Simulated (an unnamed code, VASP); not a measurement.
# SnSe: VASP beside the unnamed code

```
Sn Se
1.0
    11.67219    0.00000    0.00000
     0.00000    4.12399    0.00000
     0.00000    0.00000    4.69980
Sn Se
4 4
Direct
  0.11996 0.25000 0.12480
  0.38004 0.75000 0.62480
  0.61996 0.25000 0.37520
  0.88004 0.75000 0.87520
  0.35209 0.25000 0.01172
  0.14791 0.75000 0.51172
  0.85209 0.25000 0.48828
  0.64791 0.75000 0.98828
```

Alike in both runs: functional r2SCAN; k mesh 4 × 6 × 6; occupations fermi-dirac, width 0.02 eV; no spin polarisation.

The unnamed code relaxed the structure, and its values are those at the end. VASP's run is a single point on that final structure, the one shown.

|  | VASP | unnamed code |
| --- | --- | --- |
| version | VASP 6.6.1 | unnamed code |
| potentials or method | VASP PAW PBE potentials, release 64 (Sn_d, Se) | PAW plane waves |
| plane-wave cutoff (eV) | 550 | 500 |
| valence electrons in the cell | 80 | 120 |

|  | VASP | unnamed code | unnamed code less VASP |
| --- | --- | --- | --- |
| gap on the k mesh at the Fermi level (eV) | 1.02 | 1.02 | +0.002 |
| pressure (GPa) | 0.0 | 0.0 | -0.03 |
| rms of the force components (eV/Å) | 0.011 | 0.001 | -0.0103 |

VASP's potentials were made for PBE, not for r2SCAN. VASP's potentials hold 80 valence electrons a cell and the unnamed code's 120, so a difference there can come from the potentials and not from the codes.

Run times:

|  | VASP | unnamed code |
| --- | --- | --- |
| wall time | not given | 280 s |
| run on | 1 core | 2 threads |
| processor | Intel Xeon 6975P-C (Granite Rapids) | Intel Xeon Platinum 8488C (Sapphire Rapids) |
| launch command | `mpirun -np 1 vasp_std > vasp.out` | `dft run input.yaml --threads 2 --pin off --max-ram 5632MiB --backend cpu --events-out ev --progress --plain --runs-dir out` |

Each run was timed once on a host shared with other jobs, which can slow it. The unnamed code's time covers its whole relaxation, of 8 steps. The unnamed code was a development build. These times show the scale of the cost.
